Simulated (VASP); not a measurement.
# Al30Si (a cell with a defect) in VASP: a series of runs, part 2 of 2

VASP 6.6.1. Earlier steps stand in the parts before.

## 3. Single point, PBE

INCAR reads:

```
PREC = Accurate
ENCUT = 520
EDIFF = 1E-6
ISMEAR = -1
SIGMA = 0.15
LREAL = Auto
LASPH = True
NELM = 80
ALGO = Normal
ISIF = 2
LWAVE = False
LCHARG = False
GGA = PE
NBANDS = 68
```

KPOINTS reads:

```
regular mesh
0
Gamma
  2 2 2
```

POSCAR reads:

```
Al30Si
1.0
    8.1000000000      0.0000000000      0.0000000000
    0.0000000000      8.1000000000      0.0000000000
    0.0000000000      0.0000000000      8.1000000000
Al Si
30 1
Direct
    0.4953069136     -0.0000071605      0.0051774074
    0.7491207407      0.2495472840      0.0013029630
    0.7426359259     -0.0000279012      0.2584406173
    0.0005532099     -0.0000122222      0.0013146914
    0.2487511111      0.2516064198      0.0002603704
    0.5023374074      0.5000050617     -0.0073024691
    0.7491191358      0.7504297531      0.0013227160
    0.5012408642      0.2624359259      0.2459092593
    0.7536769136      0.4999938272      0.2511144444
    0.7454600000      0.2498387654      0.5042672840
    0.7463451852     -0.0000211111      0.7495674074
   -0.0014828395      0.4999708642      0.0011612346
    0.2487229630      0.7483693827      0.0002866667
   -0.0013091358      0.2485032099      0.2509908642
    0.2488841975      0.4999966667      0.2521297531
    0.5012519753      0.7375481481      0.2459562963
   -0.0025590123     -0.0000092593      0.5009665432
    0.2494658025      0.2515524691      0.4991729630
    0.5000477778      0.5000023457      0.5024867901
    0.7454966667      0.7500853086      0.5042897531
    0.2564106173     -0.0000316049      0.7459920988
    0.5022295062      0.2471735802      0.7477009877
    0.7505244444      0.4999818519      0.7517193827
   -0.0012986420      0.7514760494      0.2509891358
   -0.0027709877      0.5000055556      0.5032290123
    0.2495154321      0.7484646914      0.4991865432
    0.0006230864      0.2519612346      0.7501091358
    0.2497493827      0.4999808642      0.7501904938
    0.5022403704      0.7527525926      0.7477523457
    0.0006322222      0.7480067901      0.7501119753
    0.4506206173      0.0000549383      0.4305864198
```

Potentials or basis: VASP PAW PBE potentials, release 64 (Al, Si).

Launch:

```sh
$ cat potpaw_PBE.64/Al/POTCAR potpaw_PBE.64/Si/POTCAR > POTCAR
$ mpirun -np 1 vasp_std > vasp.out
```

OUTCAR:

```text
PREC = Accurate
   ENCUT = 520
   EDIFF = 1E-6
   ISMEAR = -1
   LREAL = Auto
   LASPH = True
   NELM = 80
   ISIF = 2
   GGA = PE

 ion  position               nearest neighbor table
   1  0.495  1.000  0.005-   5 2.85  13 2.85  21 2.86   3 2.87   2 2.88   7 2.88   8 2.89  16 2.89
                            22 2.89  29 2.89  11 2.90
   2  0.749  0.250  0.001-   8 2.82   6 2.85  14 2.86  12 2.86  23 2.86   9 2.87  22 2.87   4 2.87
                            11 2.87  27 2.88   1 2.88   3 2.90
   3  0.743  1.000  0.258-  31 2.75  10 2.84  20 2.84  17 2.85   1 2.87  16 2.89   8 2.89  24 2.89
                            14 2.89   7 2.90   2 2.90   4 2.95
   4  0.001  1.000  0.001-  24 2.85  14 2.85  13 2.86   5 2.86   2 2.87   7 2.87  27 2.88  30 2.88
                            11 2.90  21 2.93   3 2.95
   5  0.249  0.252  0.000-   1 2.85  27 2.85   8 2.85  28 2.85  12 2.86   4 2.86  15 2.87  14 2.87
                             6 2.88  21 2.90  22 2.90
   6  0.502  0.500  0.993-  23 2.80   8 2.81  16 2.81  28 2.84   7 2.85   2 2.85  29 2.85  22 2.85
                            13 2.88   5 2.88   9 2.92  15 2.94
   7  0.749  0.750  0.001-  16 2.82   6 2.85  24 2.86  12 2.86  23 2.86   9 2.87  29 2.87   4 2.87
[... 282 lines left out ...]
      2      -1.6614      2.00000
      3      -1.2468      2.00000
      4      -1.1876      2.00000
      5      -1.1756      2.00000
      6      -1.1509      2.00000
[... 485 lines left out ...]
     58      10.6001      0.00000
     59      10.6360      0.00000
 [bands above 59 left out]

------------------------ aborting loop because EDIFF is reached ----------------------------------------

  FORCE on cell =-STRESS in cart. coord.  units (eV):
  Direction    XX          YY          ZZ          XY          YZ          ZX
  --------------------------------------------------------------------------------------
  -------------------------------------------------------------------------------------
  Total       -3.1212475     -3.5309339     -3.4715101     -0.0022719     -0.0025158      0.0360381
  in kB       -9.4098725    -10.6449863    -10.4658368     -0.0068492     -0.0075847      0.1086470
  external PRESSURE =     -10.1735652 kB  Pullay stress =       0.0000000 kB

 VOLUME and BASIS-vectors are now :
 -----------------------------------------------------------------------------
  energy-cutoff  :      520.00
  volume of cell :      531.44
      direct lattice vectors                 reciprocal lattice vectors
     8.100000000  0.000000000  0.000000000     0.123456790  0.000000000  0.000000000
     0.000000000  8.100000000  0.000000000     0.000000000  0.123456790  0.000000000
     0.000000000  0.000000000  8.100000000     0.000000000  0.000000000  0.123456790

 POSITION                                       TOTAL-FORCE (eV/Angst)
 -----------------------------------------------------------------------------------
      4.01199      8.09994      0.04194         0.033360     -0.000149     -0.076059
      6.06788      2.02133      0.01055        -0.012869     -0.000555     -0.013540
      6.01535      8.09977      2.09337         0.026312      0.000370     -0.044910
      0.00448      8.09990      0.01065        -0.010300      0.000232     -0.023437
      2.01488      2.03801      0.00211         0.004671     -0.010259     -0.020305
      4.06893      4.05004      8.04085        -0.000913     -0.000650      0.000210
[... 23 lines left out ...]
      0.00512      6.05885      6.07591        -0.011314      0.006702     -0.011244
      3.65003      0.00045      3.48775         0.295087     -0.001206      0.442740
 -----------------------------------------------------------------------------------
    total drift:                               -0.035238     -0.001396      0.044881

  FREE ENERGIE OF THE ION-ELECTRON SYSTEM (eV)
  ---------------------------------------------------
  free  energy   TOTEN  =      -116.5797535913 eV

  energy  without entropy=     -115.4814885282  energy(sigma->0) =     -116.03062106
```

stdout:

```text
POSCAR found type information on POSCAR AlSi
 POSCAR found :  2 types and      31 ions
 scaLAPACK will be used
 LDA part: xc-table for (Slater+PW92), standard interpolation
 POSCAR, INCAR and KPOINTS ok, starting setup
 FFT: planning ... GRIDC
 FFT: planning ... GRID_SOFT
 FFT: planning ... GRID
 WAVECAR not read
 entering main loop
```

It took 5.6 min on 1 thread of Intel Xeon 8481C, shared host; peak memory 0.56 GiB.

What came out:

```yaml
Free_energy: -116.5798 eV
Pressure: -1.0 GPa
Largest_force: 0.532 eV/Å
Band_gap_on_the_k_mesh: zero (bands 47 and 48 overlap by 0.89 eV)
```

Forces in eV/Å, atoms in the order of the input:
```
Al   0.033  0.000 -0.076
Al  -0.013 -0.001 -0.014
Al   0.026  0.000 -0.045
Al  -0.010  0.000 -0.023
Al   0.005 -0.010 -0.020
Al  -0.001 -0.001  0.000
Al  -0.012  0.001 -0.014
Al  -0.035 -0.075  0.008
Al  -0.039 -0.001 -0.002
Al  -0.024 -0.024 -0.012
Al  -0.016 -0.001 -0.021
Al  -0.005  0.000  0.001
Al   0.005  0.011 -0.020
Al  -0.018  0.000  0.003
Al   0.002  0.000 -0.005
Al  -0.035  0.076  0.008
Al  -0.023  0.000  0.012
Al  -0.011 -0.004 -0.020
Al   0.003 -0.001 -0.008
Al  -0.024  0.025 -0.011
Al  -0.010  0.001 -0.031
Al  -0.004 -0.005 -0.033
Al  -0.013 -0.001 -0.017
Al  -0.018  0.000  0.003
Al  -0.025 -0.001 -0.008
Al  -0.011  0.004 -0.020
Al  -0.012 -0.006 -0.012
Al   0.005  0.000 -0.020
Al  -0.003  0.006 -0.034
Al  -0.011  0.007 -0.011
Si   0.295 -0.001  0.443
```

Caveat: the k points lie up to 0.39 Å⁻¹ apart, too coarse for converged energies and pressures of a metal.
